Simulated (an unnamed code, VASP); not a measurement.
Zn2Pb3 in VASP and in the unnamed code

```
Zn Pb
1.0
     4.92478    0.00000    0.00000
    -2.46239    4.26498    0.00000
     0.00000    0.00000    6.55663
Zn Pb
2 3
Direct
  0.33333 0.66667 0.18854
  0.66667 0.33333 0.81146
  0.00000 0.00000 0.00000
  0.33333 0.66667 0.66360
  0.66667 0.33333 0.33640
```

Change from the starting cell: species swapped into the Ga3Pt2 type (P-3m1, No. 164).

Alike in both runs: functional PBE; k mesh 6 × 6 × 6; occupations gaussian, width 0.1 eV; no spin polarisation.

The unnamed code relaxed the structure, and its values are those at the end. VASP's run is a single point on that final structure, the one shown.

```csv
,VASP,unnamed code
version,VASP 6.6.1,unnamed code
potentials or method,"VASP PAW PBE potentials, release 64 (Zn, Pb_d)","scalar-relativistic, plane waves, PAW"
plane-wave cutoff (eV),520,420
valence electrons in the cell,66,66
```

|  | VASP | unnamed code | unnamed code less VASP |
| --- | --- | --- | --- |
| gap on the k mesh at the Fermi level (eV) | none | none | - |
| pressure (GPa) | 0.0 | 0.0 | +0.02 |

A gap of «none» marks a metal or a gap that the smearing closes.

Neither program's run includes spin-orbit coupling.

Run times:

- unnamed code: 37 s of wall time on 1 thread of an Intel Xeon Platinum 8375C (Ice Lake), started by `dft run input.yaml --threads 1 --pin off --max-ram 2560MiB --backend cpu --events-out ev --progress --plain --runs-dir out`.

Each time is that of a single run on a host shared with other jobs, which can slow it. The unnamed code's time covers its whole relaxation, of 4 steps. The unnamed code was a development build.
